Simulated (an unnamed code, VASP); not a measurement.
Two plane-wave programs on ZnGeP2

```
Zn Ge P
1.0
    -2.68604    2.68604    5.29403
     2.68604   -2.68604    5.29403
     2.68604    2.68604   -5.29403
Zn Ge P
2 2 4
Cartesian
  0.0000 0.0000 0.0000
  0.0000 2.6860 2.6470
  0.0000 0.0000 5.2940
  2.6860 0.0000 2.6470
  1.3596 1.3430 1.3235
  1.3430 4.0125 -1.3235
  1.3264 1.3430 6.6175
  1.3430 -1.3264 3.9705
```

Alike in both runs: functional r2SCAN; k mesh 8 × 8 × 8; occupations fermi-dirac, width 0.02 eV; no spin polarisation.

The unnamed code relaxed the structure, and its values are those at the end. VASP's run is a single point on that final structure, the one shown.

|  | VASP | unnamed code |
| --- | --- | --- |
| version | VASP 6.6.1 | unnamed code |
| potentials or method | VASP PAW PBE potentials, release 64 (Zn, Ge_d, P) | PAW plane waves |
| plane-wave cutoff (eV) | 550 | 500 |
| valence electrons in the cell | 72 | 72 |

|  | VASP | unnamed code | unnamed code less VASP |
| --- | --- | --- | --- |
| gap on the k mesh at the Fermi level (eV) | 1.45 | 1.44 | -0.012 |
| pressure (GPa) | 3.7 | 3.8 | +0.08 |
| rms of the force components (eV/Å) | 0.005 | 0.000 | -0.0053 |

VASP's potentials were made for PBE, not for r2SCAN. The unnamed code's warnings: stress scf threshold loose.

How long it took:

- unnamed code: 50 s of wall time on 2 threads of an AMD EPYC 9R45 (Zen 5), started by `dft run input.yaml --threads 2 --pin off --max-ram 5632MiB --backend cpu --events-out ev --progress --plain --runs-dir out`.

Each time is that of a single run on a shared host, so it is rough. The unnamed code's time covers its whole relaxation, of 3 steps. The unnamed code was a development build.
